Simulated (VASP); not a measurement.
# Au (Pm-3m) in VASP: further runs

The runs below take Au through electric field gradients, density of states, with PBE.

Program: VASP 6.6.1. These are calculated values, not measurements. Logs are shortened: lines on timing, memory, paths and dates and some standing lists are left out, and cuts for length are marked.

**1. The cell of the first run**

The structure is cubic, space group Pm-3m (No. 221). The conventional cell has a = 2.802 Å, b = 2.802 Å, c = 2.802 Å, α = 90.00°, β = 90.00°, γ = 90.00°. Au (site symmetry m-3m) has 6 Au at 2.80 Å within 3.7 Å.

**2. Electric field gradients, PBE (volume scaled by 1.06)**

Input file INCAR:

```
ALGO     = Normal         # electronic algorithm
EDIFF    = 1E-8           # SCF threshold, eV
ENCUT    = 520            # plane-wave cutoff, eV
GGA      = PE             # functional
ISIF     = 2              # what is computed and relaxed
ISMEAR   = -1             # smearing method
LASPH    = True           # aspherical terms in the spheres
LCHARG   = False          # write CHGCAR
LEFG     = True         
LREAL    = False          # projectors in reciprocal space
LWAVE    = False          # write WAVECAR
NBANDS   = 12             # bands
NELM     = 80             # most SCF steps
PREC     = Accurate       # precision mode
SIGMA    = 0.08           # smearing width, eV
```

Input file KPOINTS:

```
k-points
0
Gamma
  12 12 12
```

Input file POSCAR:

```
Au
1.0
    2.8017295221      0.0000000000      0.0000000000
    0.0000000000      2.8017295221      0.0000000000
    0.0000000000      0.0000000000      2.8017295221
Au
1
Direct
    0.0000000000      0.0000000000      0.0000000000
```

Potentials or basis: VASP PAW PBE potentials, release 64 (Au).

On the command line:

```console
$ cat potpaw_PBE.64/Au/POTCAR > POTCAR
$ mpirun -np 1 vasp_std > vasp.out
```

OUTCAR:

```text
EDIFF = 1E-8
   ENCUT = 520
   GGA = PE
   ISIF = 2
   ISMEAR = -1
   LASPH = True
   LREAL = False
   NELM = 80
   PREC = Accurate

 ion  position               nearest neighbor table
   1  0.000  0.000  0.000-

  LATTYP: Found a simple cubic cell.
 ALAT       =     2.8017295221

  Lattice vectors:

 A1 = (   2.8017295221,   0.0000000000,   0.0000000000)
 A2 = (   0.0000000000,   2.8017295221,   0.0000000000)
 A3 = (   0.0000000000,   0.0000000000,   2.8017295221)

Analysis of symmetry for initial positions (statically):
=====================================================================
 Subroutine PRICEL returns:
 Original cell was already a primitive cell.

 Routine SETGRP: Setting up the symmetry group for a
 simple cubic supercell.

 Subroutine GETGRP returns: Found 48 space group operations
 (whereof 48 operations were pure point group operations)
 out of a pool of 48 trial point group operations.

The static configuration has the point symmetry O_h .

Analysis of symmetry for dynamics (positions and initial velocities):
=====================================================================
 Subroutine PRICEL returns:
 Original cell was already a primitive cell.

 Routine SETGRP: Setting up the symmetry group for a
 simple cubic supercell.

 Subroutine GETGRP returns: Found 48 space group operations
 (whereof 48 operations were pure point group operations)
 out of a pool of 48 trial point group operations.

The dynamic configuration has the point symmetry O_h .

 Subroutine INISYM returns: Found 48 space group operations
 (whereof 48 operations are pure point group operations),
 and found     1 'primitive' translations

----------------------------------------------------------------------------------------

                                     Primitive cell

  volume of cell :      21.9927

  direct lattice vectors                    reciprocal lattice vectors
     2.801729522  0.000000000  0.000000000     0.356922391  0.000000000  0.000000000
     0.000000000  2.801729522  0.000000000     0.000000000  0.356922391  0.000000000
     0.000000000  0.000000000  2.801729522     0.000000000  0.000000000  0.356922391

  length of vectors
     2.801729522  2.801729522  2.801729522     0.356922391  0.356922391  0.356922391

  position of ions in fractional coordinates (direct lattice)
     0.000000000  0.000000000  0.000000000

  ion indices of the primitive-cell ions
   primitive index   ion index
                 1           1

----------------------------------------------------------------------------------------

 KPOINTS: k-points

Automatic generation of k-mesh.
 Grid dimensions read from file:
 generate k-points for:   12   12   12

 Generating k-lattice:

  Cartesian coordinates                     Fractional coordinates (reciprocal lattice)
     0.029743533  0.000000000  0.000000000     0.083333333  0.000000000  0.000000000
     0.000000000  0.029743533  0.000000000     0.000000000  0.083333333  0.000000000
     0.000000000  0.000000000  0.029743533     0.000000000  0.000000000  0.083333333

  Length of vectors
     0.029743533  0.029743533  0.029743533

  Shift w.r.t. Gamma in fractional coordinates (k-lattice)
     0.000000000  0.000000000  0.000000000

 Subroutine IBZKPT returns following result:
 ===========================================

 Found     84 irreducible k-points:

 Following reciprocal coordinates:
            Coordinates               Weight
  0.000000  0.000000  0.000000      1.000000
  0.083333  0.000000  0.000000      6.000000
  0.166667  0.000000  0.000000      6.000000
  0.250000  0.000000  0.000000      6.000000
  0.333333  0.000000  0.000000      6.000000
  0.416667  0.000000  0.000000      6.000000
[... 16 lines left out ...]
  0.333333  0.333333  0.000000     12.000000
  0.416667  0.333333  0.000000     24.000000
 [... further k-points ...]
   k-points           NKPTS =     84   k-points in BZ     NKDIM =     84   number of bands    NBANDS=     12
   number of dos      NEDOS =    301   number of ions     NIONS =      1
   total plane-waves  NPLWV =  13824
   dimension x,y,z NGX =    24 NGY =   24 NGZ =   24
   dimension x,y,z NGXF=    48 NGYF=   48 NGZF=   48
   ions per type =               1
   NGX,Y,Z   is equivalent  to a cutoff of  14.24, 14.24, 14.24 a.u.
   NGXF,Y,Z  is equivalent  to a cutoff of  28.48, 28.48, 28.48 a.u.
 SYSTEM =  unknown system
   PREC   = accura    normal or accurate (medium, high low for compatibility)
   ISTART =      0    job   : 0-new  1-cont  2-samecut
   ICHARG =      2    charge: 1-file 2-atom 10-const
   ISPIN  =      1    spin polarized calculation?
   LNONCOLLINEAR =      F non collinear calculations
   LSORBIT =      F    spin-orbit coupling
   LASPH  =      T    aspherical Exc in radial PAW
   ENCUT  =  520.0 eV  38.22 Ry    6.18 a.u.   5.21  5.21  5.21*2*pi/ulx,y,z
   NELM   =     80;   NELMIN=  2; NELMDL= -5     # of ELM steps
   EDIFF  = 0.1E-07   stopping-criterion for ELM
   LREAL  =      F    real-space projection
   EDIFFG = 0.1E-06   stopping-criterion for IOM
   NSW    =      0    number of steps for IOM
   IBRION =     -1    ionic relax: 0-MD 1-quasi-New 2-CG
   NFREE  =      0    steps in history (QN), initial steepest desc. (CG)
   ISIF   =      2    stress and relaxation
   ISYM   =      2    0-nonsym 1-usesym 2-fastsym
   POTIM  = 0.5000    time-step for ionic-motion
   TEBEG  =    0.0;   TEEND  =   0.0 temperature during run
   PSTRESS=    0.0 pullay stress
   NELECT =      11.0000    total number of electrons
   NUPDOWN=      -1.0000    fix difference up-down
   EMIN   =  10.00;   EMAX   =-10.00  energy-range for DOS
   EFERMI =   0.00;   METHOD = LEGACY
   ISMEAR =    -1;   SIGMA  =   0.08  broadening in eV -4-tet -1-fermi 0-gaus
   EFERMI_NEDOS =   21; number of points for ismear=-14 and -15
   IALGO  =     38    algorithm
   IMIX   =      4    mixing-type and parameters
     AMIX     =   0.40;   BMIX     =  1.00
     AMIX_MAG =   1.60;   BMIX_MAG =  1.00
  volume/ion in A,a.u.               =      21.99       148.41
  Fermi-wavevector in a.u.,A,eV,Ry     =   1.299510  2.455717 22.976504  1.688725
  Thomas-Fermi vector in A             =   2.430769
   LORBIT       =      0    0 simple, 1 ext, 2 COOP (PROOUT), +10 PAW based schemes
   GGA     = PE    functional components
   LHFCALC =     F    Hartree Fock is set to
   AEXX    =    0.0000 exact exchange contribution
   IVDW    =     0    specifies the selected vdW correction
   LEPSILON=     F    determine dielectric tensor
   LRPA    =     F    only Hartree local field effects (RPA)
 non-spin polarized calculation
  energy-cutoff  :      520.00
  volume of cell :       21.99
 maximum number of plane-waves:       624
 NGX is ok and might be reduce to    24
   NGX = 11   NGY = 11   NGZ = 11

 number of electron      10.9999999 magnetization

 Free energy of the ion-electron system (eV)
  ---------------------------------------------------
  ext. energy  EPLUGINS =         0.00000000
  ---------------------------------------------------
  free energy    TOTEN  =        -3.00236140 eV

  energy without entropy =       -2.99563038  energy(sigma->0) =       -2.99899589

 E-fermi :   5.5730     XC(G=0): -11.0998

 val. band max:        5.5132626578   @ k =   0.4167   0.2500   0.0000
 cond. band min:       5.5973963824   @ k =   0.4167   0.1667   0.1667
 fundamental gap:      0.0841337246
 Fermi energy:         5.5729666738

 k-point     1 :       0.0000    0.0000    0.0000
  band No.  band energies     occupation
      1      -1.7441      2.00000
      2       0.3123      2.00000
      3       0.3123      2.00000
      4       4.0895      2.00000
      5       4.0895      2.00000
      6       4.0895      2.00000
      7      19.0542      0.00000
      8      19.0542      0.00000
      9      19.0542      0.00000
     10      23.5843      0.00000
     11      25.9545      0.00000
     12      25.9545      0.00000

 k-point     2 :       0.0833    0.0000    0.0000
  band No.  band energies     occupation
      1      -1.5855      2.00000
      2       0.3352      2.00000
      3       0.4332      2.00000
      4       3.9919      2.00000
      5       3.9919      2.00000
      6       4.0974      2.00000
      7      17.7567      0.00000
      8      19.3101      0.00000
      9      19.3101      0.00000
     10      24.2233      0.00000
     11      25.5147      0.00000
     12      26.8186      0.00000
[... 316 lines left out ...]
 k-point    24 :       0.4167    0.3333    0.0000
  band No.  band energies     occupation
      1       0.7708      2.00000
      2       0.9263      2.00000
      3       3.0519      2.00000
      4       3.2941      2.00000
      5       3.5185      2.00000
      6       6.1183      0.00219
      7      10.3415      0.00000
      8      14.6630      0.00000
      9      18.8853      0.00000
     10      24.7824      0.00000
     11      27.0624      0.00000
     12      27.1390      0.00000

 [... further k-points ...]

------------------------ aborting loop because EDIFF is reached ----------------------------------------

  FORCE on cell =-STRESS in cart. coord.  units (eV):
  Direction    XX          YY          ZZ          XY          YZ          ZX
  --------------------------------------------------------------------------------------
  -------------------------------------------------------------------------------------
  Total       -0.7265855     -0.7265855     -0.7265855     -0.0000000      0.0000000      0.0000000
  in kB      -52.9320466    -52.9320466    -52.9320466     -0.0000000      0.0000000      0.0000000
  external PRESSURE =     -52.9320466 kB  Pullay stress =       0.0000000 kB

 VOLUME and BASIS-vectors are now :
 -----------------------------------------------------------------------------
  energy-cutoff  :      520.00
  volume of cell :       21.99
      direct lattice vectors                 reciprocal lattice vectors
     2.801729522  0.000000000  0.000000000     0.356922391  0.000000000  0.000000000
     0.000000000  2.801729522  0.000000000     0.000000000  0.356922391  0.000000000
     0.000000000  0.000000000  2.801729522     0.000000000  0.000000000  0.356922391

 POSITION                                       TOTAL-FORCE (eV/Angst)
 -----------------------------------------------------------------------------------
      0.00000      0.00000      0.00000         0.000000      0.000000      0.000000
 -----------------------------------------------------------------------------------
    total drift:                                0.000000      0.000000      0.000000

  FREE ENERGIE OF THE ION-ELECTRON SYSTEM (eV)
  ---------------------------------------------------
  free  energy   TOTEN  =        -3.0023613990 eV

  energy  without entropy=       -2.9956303816  energy(sigma->0) =       -2.99899589

 Electric field gradients (V/A^2)
---------------------------------------------------------------------
 ion       V_xx      V_yy      V_zz      V_xy      V_xz      V_yz
---------------------------------------------------------------------
   1       0.000     0.000    -0.000     0.000     0.000     0.000
---------------------------------------------------------------------

 Electric field gradients after diagonalization (V/A^2)
 (convention: |V_zz| > |V_xx| > |V_yy|)
----------------------------------------------------------------------
 ion       V_xx      V_yy      V_zz     asymmetry (V_yy - V_xx)/ V_zz
----------------------------------------------------------------------
   1       0.000     0.000    -0.000       0.318
----------------------------------------------------------------------

           NMR quadrupolar parameters

 Cq : quadrupolar parameter    Cq=e*Q*V_zz/h
 eta: asymmetry parameters     (V_yy - V_xx)/ V_zz
 Q  : nuclear electric quadrupole moment in mb (millibarn)
----------------------------------------------------------------------
 ion       Cq(MHz)       eta       Q (mb)
----------------------------------------------------------------------
   1      -0.000       0.318       1.000
----------------------------------------------------------------------
```

Run time: 23 s. Hardware: 1 thread of Intel Xeon 8259CL, shared host; peak memory 0.15 GiB.

What came out:

```
Free energy : -3.0024 eV
Pressure    : -5.3 GPa
```

Levels at points of the mesh, in eV from the Fermi level:
```csv
k point,band 3,band 4,band 5,band 6,band 7,band 8
"(0.00, 0.00, 0.00)",-5.26,-1.48,-1.48,-1.48,13.48,13.48
"(0.50, 0.00, 0.00)",-2.76,-2.76,-1.36,-0.21,1.76,16.20
"(0.50, 0.50, 0.00)",-2.53,-2.53,-0.45,3.83,3.83,5.81
"(0.50, 0.50, 0.50)",-4.57,-0.37,-0.37,8.11,8.11,8.11
```

Caveat: without QUAD_EFG the Cq values of the log hold for a quadrupole moment of 1 mb, not for the nuclei; spin-orbit coupling is left out, which moves the levels of the heavy elements.

**3. Electric field gradients, PBE (volume scaled by 1.06)**

Input file INCAR:

```
SYSTEM = Au
PREC = Accurate
ENCUT = 520
EDIFF = 1E-8
ISMEAR = -1
SIGMA = 0.08
LREAL = .FALSE.
LASPH = .TRUE.
NELM = 100
ALGO = Normal
ISIF = 2
LWAVE = .FALSE.
LCHARG = .FALSE.
GGA = PE
LEFG = .TRUE.
NBANDS = 12
```

Input file KPOINTS:

```
regular mesh
0
G
  12 12 12
  0 0 0
```

POSCAR is that of step 2.

Potentials or basis: VASP PAW PBE potentials, release 64 (Au).

On the command line:

```console
$ cat potpaw_PBE.64/Au/POTCAR > POTCAR
$ mpirun -np 1 vasp_std > vasp.out
```

OUTCAR:

```text
SYSTEM = Au
   PREC = Accurate
   ENCUT = 520
   EDIFF = 1E-8
   ISMEAR = -1
   LREAL = .FALSE.
   LASPH = .TRUE.
   NELM = 100
   ISIF = 2
   GGA = PE

 ion  position               nearest neighbor table
   1  0.000  0.000  0.000-

  LATTYP: Found a simple cubic cell.
 ALAT       =     2.8017295221

  Lattice vectors:

 A1 = (   2.8017295221,   0.0000000000,   0.0000000000)
 A2 = (   0.0000000000,   2.8017295221,   0.0000000000)
 A3 = (   0.0000000000,   0.0000000000,   2.8017295221)

Analysis of symmetry for initial positions (statically):
=====================================================================
 Subroutine PRICEL returns:
 Original cell was already a primitive cell.

 Routine SETGRP: Setting up the symmetry group for a
 simple cubic supercell.

 Subroutine GETGRP returns: Found 48 space group operations
 (whereof 48 operations were pure point group operations)
 out of a pool of 48 trial point group operations.

The static configuration has the point symmetry O_h .

Analysis of symmetry for dynamics (positions and initial velocities):
=====================================================================
 Subroutine PRICEL returns:
 Original cell was already a primitive cell.

 Routine SETGRP: Setting up the symmetry group for a
 simple cubic supercell.

 Subroutine GETGRP returns: Found 48 space group operations
 (whereof 48 operations were pure point group operations)
 out of a pool of 48 trial point group operations.

The dynamic configuration has the point symmetry O_h .

 Subroutine INISYM returns: Found 48 space group operations
[... 159 lines left out ...]
      8      19.0542      0.00000
      9      19.0542      0.00000
     10      23.5843      0.00000
     11      25.9545      0.00000
     12      25.9545      0.00000
[... 331 lines left out ...]
 k-point    24 :       0.4167    0.3333    0.0000
  band No.  band energies     occupation
      1       0.7708      2.00000
      2       0.9263      2.00000
      3       3.0519      2.00000
      4       3.2941      2.00000
      5       3.5185      2.00000
      6       6.1183      0.00219
      7      10.3415      0.00000
      8      14.6630      0.00000
      9      18.8853      0.00000
     10      24.7824      0.00000
     11      27.0624      0.00000
     12      27.1390      0.00000

 [... further k-points ...]

------------------------ aborting loop because EDIFF is reached ----------------------------------------

  FORCE on cell =-STRESS in cart. coord.  units (eV):
  Direction    XX          YY          ZZ          XY          YZ          ZX
  --------------------------------------------------------------------------------------
  -------------------------------------------------------------------------------------
  Total       -0.7265855     -0.7265855     -0.7265855     -0.0000000      0.0000000      0.0000000
  in kB      -52.9320466    -52.9320466    -52.9320466     -0.0000000      0.0000000      0.0000000
  external PRESSURE =     -52.9320466 kB  Pullay stress =       0.0000000 kB

 VOLUME and BASIS-vectors are now :
 -----------------------------------------------------------------------------
  energy-cutoff  :      520.00
  volume of cell :       21.99
      direct lattice vectors                 reciprocal lattice vectors
     2.801729522  0.000000000  0.000000000     0.356922391  0.000000000  0.000000000
     0.000000000  2.801729522  0.000000000     0.000000000  0.356922391  0.000000000
     0.000000000  0.000000000  2.801729522     0.000000000  0.000000000  0.356922391

 POSITION                                       TOTAL-FORCE (eV/Angst)
 -----------------------------------------------------------------------------------
      0.00000      0.00000      0.00000         0.000000      0.000000      0.000000
 -----------------------------------------------------------------------------------
    total drift:                                0.000000      0.000000      0.000000

  FREE ENERGIE OF THE ION-ELECTRON SYSTEM (eV)
  ---------------------------------------------------
  free  energy   TOTEN  =        -3.0023613990 eV

  energy  without entropy=       -2.9956303816  energy(sigma->0) =       -2.99899589

 Electric field gradients (V/A^2)
---------------------------------------------------------------------
 ion       V_xx      V_yy      V_zz      V_xy      V_xz      V_yz
---------------------------------------------------------------------
   1       0.000     0.000    -0.000     0.000     0.000     0.000
---------------------------------------------------------------------

 Electric field gradients after diagonalization (V/A^2)
 (convention: |V_zz| > |V_xx| > |V_yy|)
----------------------------------------------------------------------
 ion       V_xx      V_yy      V_zz     asymmetry (V_yy - V_xx)/ V_zz
----------------------------------------------------------------------
   1       0.000     0.000    -0.000       0.318
----------------------------------------------------------------------

           NMR quadrupolar parameters

 Cq : quadrupolar parameter    Cq=e*Q*V_zz/h
 eta: asymmetry parameters     (V_yy - V_xx)/ V_zz
 Q  : nuclear electric quadrupole moment in mb (millibarn)
----------------------------------------------------------------------
 ion       Cq(MHz)       eta       Q (mb)
----------------------------------------------------------------------
   1      -0.000       0.318       1.000
----------------------------------------------------------------------
```

Run time: 23 s. Hardware: 1 thread of Intel Xeon 8259CL, shared host; peak memory 0.15 GiB.

Results:

```yaml
Free_energy: -3.0024 eV
Pressure: -5.3 GPa
```

Caveat: without QUAD_EFG the Cq values of the log hold for a quadrupole moment of 1 mb, not for the nuclei; spin-orbit coupling is left out, which moves the levels of the heavy elements.

(Continued in part 2 of 2.)
